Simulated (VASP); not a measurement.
# NiO (Pm-3m) in VASP: notebook

NiO is run at these levels: PBE; tasks: single point.

Program: VASP 6.6.1. These are calculated values, not measurements. Logs are shortened: lines on timing, memory, paths and dates and some standing lists are left out, and cuts for length are marked.

**1. The cell of the first run**

It takes space group Pm-3m (No. 221, cubic). The conventional cell has a = 2.505 Å, b = 2.505 Å, c = 2.505 Å, α = 90.00°, β = 90.00°, γ = 90.00°. Ni (site symmetry m-3m) has 8 O at 2.17 Å and 6 Ni at 2.50 Å within 2.9 Å. Within 2.9 Å of O (site symmetry m-3m) lie 8 Ni at 2.17 Å and 6 O at 2.50 Å.

**2. Single point, PBE, collinear spin, ferromagnetic start (7.86 Å³/atom)**

INCAR reads:

```
SYSTEM = NiO
PREC = Accurate
ENCUT = 600
EDIFF = 1E-6
ISMEAR = -1
SIGMA = 0.05
LREAL = .False.
LASPH = .True.
NELM = 200
ALGO = Normal
ISIF = 2
LWAVE = .False.
LCHARG = .False.
ISPIN = 2
MAGMOM = 2 0
LORBIT = 11
LMAXMIX = 4
GGA = PE
NBANDS = 19
GGA_COMPAT = .False.
```

KPOINTS reads:

```
regular mesh
0
Gamma
  11 11 11
  0 0 0
```

POSCAR reads:

```
NiO
1.0
    2.5046153800      0.0000000000      0.0000000000
    0.0000000000      2.5046153800      0.0000000000
    0.0000000000      0.0000000000      2.5046153800
Ni O
1 1
Direct
    0.0000000000      0.0000000000      0.0000000000
    0.5000000000      0.5000000000      0.5000000000
```

Potentials or basis: VASP PAW PBE potentials, release 64 (Ni, O).

The run is started by

```sh
cat potpaw_PBE.64/Ni/POTCAR potpaw_PBE.64/O/POTCAR > POTCAR
mpirun -np 1 vasp_std > vasp.out
```

OUTCAR:

```text
SYSTEM = NiO
   PREC = Accurate
   ENCUT = 600
   EDIFF = 1E-6
   ISMEAR = -1
   LREAL = .False.
   LASPH = .True.
   NELM = 200
   ISIF = 2
   ISPIN = 2
   LORBIT = 11
   GGA = PE

 ion  position               nearest neighbor table
   1  0.000  0.000  0.000-   2 2.17   2 2.17   2 2.17   2 2.17   2 2.17   2 2.17   2 2.17   2 2.17

   2  0.500  0.500  0.500-   1 2.17   1 2.17   1 2.17   1 2.17   1 2.17   1 2.17   1 2.17   1 2.17

  LATTYP: Found a simple cubic cell.
 ALAT       =     2.5046153800

  Lattice vectors:

 A1 = (   2.5046153800,   0.0000000000,   0.0000000000)
 A2 = (   0.0000000000,   2.5046153800,   0.0000000000)
 A3 = (   0.0000000000,   0.0000000000,   2.5046153800)

Analysis of symmetry for initial positions (statically):
=====================================================================
 Subroutine PRICEL returns:
 Original cell was already a primitive cell.

 Routine SETGRP: Setting up the symmetry group for a
 simple cubic supercell.

 Subroutine GETGRP returns: Found 48 space group operations
 (whereof 48 operations were pure point group operations)
 out of a pool of 48 trial point group operations.

The static configuration has the point symmetry O_h .

Analysis of symmetry for dynamics (positions and initial velocities):
=====================================================================
 Subroutine PRICEL returns:
 Original cell was already a primitive cell.

 Routine SETGRP: Setting up the symmetry group for a
 simple cubic supercell.

 Subroutine GETGRP returns: Found 48 space group operations
 (whereof 48 operations were pure point group operations)
 out of a pool of 48 trial point group operations.

The dynamic configuration has the point symmetry O_h .

Analysis of structural, dynamic, and magnetic symmetry:
=====================================================================
 Subroutine PRICEL returns:
 Original cell was already a primitive cell.

 Routine SETGRP: Setting up the symmetry group for a
 simple cubic supercell.

 Subroutine GETGRP returns: Found 48 space group operations
 (whereof 48 operations were pure point group operations)
 out of a pool of 48 trial point group operations.

The overall configuration has the point symmetry O_h .

 Subroutine INISYM returns: Found 48 space group operations
 (whereof 48 operations are pure point group operations),
 and found     1 'primitive' translations

[... 114 lines left out ...]
     AMIX_MAG =   1.60;   BMIX_MAG =  1.00
  volume/ion in A,a.u.               =       7.86        53.01
  Fermi-wavevector in a.u.,A,eV,Ry     =   1.647051  3.112476 36.909583  2.712778
  Thomas-Fermi vector in A             =   2.736576
   LORBIT       =     11    0 simple, 1 ext, 2 COOP (PROOUT), +10 PAW based schemes
   GGA     = PE    functional components
   LHFCALC =     F    Hartree Fock is set to
   AEXX    =    0.0000 exact exchange contribution
   IVDW    =     0    specifies the selected vdW correction
   LEPSILON=     F    determine dielectric tensor
   LRPA    =     F    only Hartree local field effects (RPA)
 spin polarized calculation
  energy-cutoff  :      600.00
  volume of cell :       15.71
 maximum number of plane-waves:       537
   NGX = 11   NGY = 11   NGZ = 11

 number of electron      15.9999993 magnetization       0.7539754

 Free energy of the ion-electron system (eV)
  ---------------------------------------------------
  ext. energy  EPLUGINS =         0.00000000
  ---------------------------------------------------
  free energy    TOTEN  =       -10.33869848 eV

  energy without entropy =      -10.31279577  energy(sigma->0) =      -10.32574713

 E-fermi :   9.7649     XC(G=0): -13.7254

 val. band max:        9.7648294457   @ k =   0.3636   0.2727   0.1818
 cond. band min:       9.7736250851   @ k =   0.4545   0.4545   0.0909
 fundamental gap:      0.0087956394
 Fermi energy:         9.7648836196

 spin component 1

 k-point     1 :       0.0000    0.0000    0.0000
  band No.  band energies     occupation
      1     -11.5842      1.00000
      2       6.0873      1.00000
      3       6.0873      1.00000
      4       6.7311      1.00000
      5       6.7311      1.00000
      6       6.7311      1.00000
[... 517 lines left out ...]
     18      42.4227      0.00000
     19      46.7113      0.00000

 [... further k-points ...]

 spin component 2

 k-point     1 :       0.0000    0.0000    0.0000
  band No.  band energies     occupation
      1     -11.3536      1.00000
      2       6.5253      1.00000
      3       6.5253      1.00000
      4       7.0166      1.00000
      5       7.0166      1.00000
      6       7.0166      1.00000
[... 517 lines left out ...]
     18      42.5043      0.00000
     19      46.7889      0.00000

 [... further k-points ...]

------------------------ aborting loop because EDIFF is reached ----------------------------------------

  FORCE on cell =-STRESS in cart. coord.  units (eV):
  Direction    XX          YY          ZZ          XY          YZ          ZX
  --------------------------------------------------------------------------------------
  -------------------------------------------------------------------------------------
  Total        2.4540814      2.4540814      2.4540814      0.0000000      0.0000000      0.0000000
  in kB      250.2513441    250.2513441    250.2513441      0.0000000      0.0000000      0.0000000
  external PRESSURE =     250.2513441 kB  Pullay stress =       0.0000000 kB

 VOLUME and BASIS-vectors are now :
 -----------------------------------------------------------------------------
  energy-cutoff  :      600.00
  volume of cell :       15.71
      direct lattice vectors                 reciprocal lattice vectors
     2.504615380  0.000000000  0.000000000     0.399262900  0.000000000  0.000000000
     0.000000000  2.504615380  0.000000000     0.000000000  0.399262900  0.000000000
     0.000000000  0.000000000  2.504615380     0.000000000  0.000000000  0.399262900

 POSITION                                       TOTAL-FORCE (eV/Angst)
 -----------------------------------------------------------------------------------
      0.00000      0.00000      0.00000         0.000000      0.000000      0.000000
      1.25231      1.25231      1.25231         0.000000      0.000000      0.000000
 -----------------------------------------------------------------------------------
    total drift:                                0.000000      0.000000      0.000000

  FREE ENERGIE OF THE ION-ELECTRON SYSTEM (eV)
  ---------------------------------------------------
  free  energy   TOTEN  =       -10.3386984830 eV

  energy  without entropy=      -10.3127957747  energy(sigma->0) =      -10.32574713

 total charge

# of ion       s       p       d       tot
------------------------------------------
    1        0.344   0.445   8.382   9.171
    2        1.600   3.324   0.000   4.924
--------------------------------------------------
tot          1.944   3.769   8.382  14.095

 magnetization (x)

# of ion       s       p       d       tot
------------------------------------------
    1       -0.004  -0.002   0.588   0.582
    2        0.003   0.155   0.000   0.158
--------------------------------------------------
tot         -0.001   0.153   0.588   0.740
```

Run time: 54 s. Hardware: 1 thread of Intel Xeon 8481C, shared host; peak memory 0.15 GiB.

Results:

```
Free energy                                           : -10.3387 eV
Pressure                                              : 25.0 GPa
Net moment                                            : 0.75 μB per cell
Site moments                                          : Ni +0.58; O +0.16 μB
Valence electrons inside the program's atomic spheres : Ni 9.17; O 4.92
```

Caveat: the cell stands under pressure; a cell with one magnetic atom can't hold antiferromagnetic order, which such compounds often take; semilocal functionals often make such compounds metallic where correlation or magnetic order opens a gap, which also shifts bond lengths. With open d or f shells a metallic result of PBE can be an artefact of self-interaction; +U or a hybrid may open a gap.

**3. Single point, PBE, collinear spin, ferromagnetic start (7.54 Å³/atom)**

This run uses another cell than the first one, of 7.54 Å³/atom.

INCAR reads:

```
  ALGO = Normal
  EDIFF = 1E-6
  ENCUT = 600
  GGA = PE
  GGA_COMPAT = False
  ISIF = 2
  ISMEAR = -1
  ISPIN = 2
  LASPH = True
  LCHARG = False
  LMAXMIX = 4
  LORBIT = 11
  LREAL = False
  LWAVE = False
  MAGMOM = 2 0
  NBANDS = 19
  NELM = 200
  PREC = Accurate
  SIGMA = 0.05
```

KPOINTS reads:

```
k-points
0
Gamma
  11 11 11
```

POSCAR reads:

```
NiO
1.0
    2.4707650767      0.0000000000      0.0000000000
    0.0000000000      2.4707650767      0.0000000000
    0.0000000000      0.0000000000      2.4707650767
Ni O
1 1
Direct
    0.0000000000      0.0000000000      0.0000000000
    0.5000000000      0.5000000000      0.5000000000
```

Potentials or basis: VASP PAW PBE potentials, release 64 (Ni, O).

The run is started by

```sh
cat potpaw_PBE.64/Ni/POTCAR potpaw_PBE.64/O/POTCAR > POTCAR
mpirun -np 1 vasp_std > vasp.out
```

OUTCAR:

```text
EDIFF = 1E-6
   ENCUT = 600
   GGA = PE
   ISIF = 2
   ISMEAR = -1
   ISPIN = 2
   LASPH = True
   LORBIT = 11
   LREAL = False
   NELM = 200
   PREC = Accurate

 ion  position               nearest neighbor table
   1  0.000  0.000  0.000-   2 2.14   2 2.14   2 2.14   2 2.14   2 2.14   2 2.14   2 2.14   2 2.14

   2  0.500  0.500  0.500-   1 2.14   1 2.14   1 2.14   1 2.14   1 2.14   1 2.14   1 2.14   1 2.14

  LATTYP: Found a simple cubic cell.
 ALAT       =     2.4707650767

  Lattice vectors:

 A1 = (   2.4707650767,   0.0000000000,   0.0000000000)
 A2 = (   0.0000000000,   2.4707650767,   0.0000000000)
 A3 = (   0.0000000000,   0.0000000000,   2.4707650767)

Analysis of symmetry for initial positions (statically):
=====================================================================
 Subroutine PRICEL returns:
 Original cell was already a primitive cell.

 Routine SETGRP: Setting up the symmetry group for a
 simple cubic supercell.

 Subroutine GETGRP returns: Found 48 space group operations
 (whereof 48 operations were pure point group operations)
[... 1245 lines left out ...]
     19      48.1548      0.00000

 [... further k-points ...]

------------------------ aborting loop because EDIFF is reached ----------------------------------------

  FORCE on cell =-STRESS in cart. coord.  units (eV):
  Direction    XX          YY          ZZ          XY          YZ          ZX
  --------------------------------------------------------------------------------------
  -------------------------------------------------------------------------------------
  Total        3.4138777      3.4138777      3.4138777     -0.0000000      0.0000000     -0.0000000
  in kB      362.6303711    362.6303711    362.6303711     -0.0000000      0.0000000     -0.0000000
  external PRESSURE =     362.6303711 kB  Pullay stress =       0.0000000 kB

 VOLUME and BASIS-vectors are now :
 -----------------------------------------------------------------------------
  energy-cutoff  :      600.00
  volume of cell :       15.08
      direct lattice vectors                 reciprocal lattice vectors
     2.470765077  0.000000000  0.000000000     0.404732935  0.000000000  0.000000000
     0.000000000  2.470765077  0.000000000     0.000000000  0.404732935  0.000000000
     0.000000000  0.000000000  2.470765077     0.000000000  0.000000000  0.404732935

 POSITION                                       TOTAL-FORCE (eV/Angst)
 -----------------------------------------------------------------------------------
      0.00000      0.00000      0.00000         0.000000      0.000000      0.000000
      1.23538      1.23538      1.23538         0.000000      0.000000      0.000000
 -----------------------------------------------------------------------------------
    total drift:                                0.000000      0.000000      0.000000

  FREE ENERGIE OF THE ION-ELECTRON SYSTEM (eV)
  ---------------------------------------------------
  free  energy   TOTEN  =       -10.2232392284 eV

  energy  without entropy=      -10.2058553395  energy(sigma->0) =      -10.21454728

 total charge

# of ion       s       p       d       tot
------------------------------------------
    1        0.357   0.479   8.430   9.266
    2        1.604   3.338   0.000   4.942
--------------------------------------------------
tot          1.961   3.818   8.430  14.208

 magnetization (x)

# of ion       s       p       d       tot
------------------------------------------
    1        0.000   0.000   0.008   0.008
    2        0.000   0.001   0.000   0.001
--------------------------------------------------
tot          0.000   0.001   0.008   0.009
```

Run time: 3.7 min. Hardware: 1 thread of Intel Xeon (Emerald Rapids), shared host; peak memory 0.15 GiB.

What came out:

```yaml
Free_energy: -10.2232 eV
Pressure: 36.3 GPa
Band_gap_on_the_k_mesh: zero (filled and empty bands overlap)
Net_moment: 0.01 μB per cell
Valence_electrons_inside_the_program's_atomic_spheres: Ni 9.27; O 4.94
```

Levels at points of the mesh, in eV from the Fermi level:
Spin up:
| k point | band 6 | band 7 | band 8 | band 9 | band 10 | band 11 |
| --- | --- | --- | --- | --- | --- | --- |
| (0.00, 0.00, 0.00) | -3.16 | -0.91 | -0.91 | -0.91 | 2.17 | 16.94 |
Spin down:
| k point | band 4 | band 5 | band 6 | band 7 | band 8 | band 9 | band 10 | band 11 | band 12 | band 13 |
| --- | --- | --- | --- | --- | --- | --- | --- | --- | --- | --- |
| (0.00, 0.00, 0.00) | -3.16 | -3.16 | -3.16 | -0.89 | -0.89 | -0.89 | 2.17 | 16.95 | 16.95 | 22.88 |

Caveat: the cell stands under pressure; the moments typed at the start vanished in this run; semilocal functionals often make such compounds metallic where correlation or magnetic order opens a gap, which also shifts bond lengths.

**4. Single point, PBE, collinear spin, ferromagnetic start (7.38 Å³/atom)**

This run uses another cell than the first one, of 7.38 Å³/atom.

INCAR reads:

```
SYSTEM = NiO
PREC = Accurate
ENCUT = 600
EDIFF = 1E-6
ISMEAR = -1
SIGMA = 0.05
LREAL = .False.
LASPH = .True.
NELM = 200
ALGO = Normal
ISIF = 2
LWAVE = .False.
LCHARG = .False.
ISPIN = 2
MAGMOM = 2 0
LORBIT = 11
LMAXMIX = 4
GGA = PE
NBANDS = 19
GGA_COMPAT = .False.
```

KPOINTS reads:

```
Automatic mesh
0
Gamma
  11 11 11
  0 0 0
```

POSCAR reads:

```
NiO
1.0
    2.4534864339      0.0000000000      0.0000000000
    0.0000000000      2.4534864339      0.0000000000
    0.0000000000      0.0000000000      2.4534864339
Ni O
1 1
Direct
    0.0000000000      0.0000000000      0.0000000000
    0.5000000000      0.5000000000      0.5000000000
```

The run is started by

```sh
cat potpaw_PBE.64/Ni/POTCAR potpaw_PBE.64/O/POTCAR > POTCAR
mpirun -np 1 vasp_std > vasp.out
```

Wall time 37 s (1 thread of Intel Xeon 8481C, shared host); peak memory 0.15 GiB.

The run converged. Its results:

```
Free energy                                           : -10.1405 eV
Pressure                                              : 45.5 GPa
Band gap on the k mesh                                : zero (filled and empty bands overlap)
Net moment                                            : -0.01 μB per cell
Valence electrons inside the program's atomic spheres : Ni 9.31; O 4.95
```

Levels at points of the mesh, in eV from the Fermi level:
Spin up:
```
           k point  band 4  band 5  band 6  band 7  band 8  band 9  band 10  band 11  band 12  band 13
(0.00, 0.00, 0.00)   -3.24   -3.24   -3.24   -0.93   -0.93   -0.93     2.35    17.07    17.07    23.23
```
Spin down:
```csv
k point,band 5,band 6,band 7,band 8,band 9,band 10,band 11,band 12
"(0.00, 0.00, 0.00)",-3.25,-3.25,-0.93,-0.93,-0.93,2.35,17.07,17.07
```

Caveat: the cell stands under pressure; the moments typed at the start vanished in this run; semilocal functionals often make such compounds metallic where correlation or magnetic order opens a gap, which also shifts bond lengths. With open d or f shells a metallic result of PBE can be an artefact of self-interaction; +U or a hybrid may open a gap.

The gap in the log of VASP goes by the Fermi energy; the results here count the filled bands.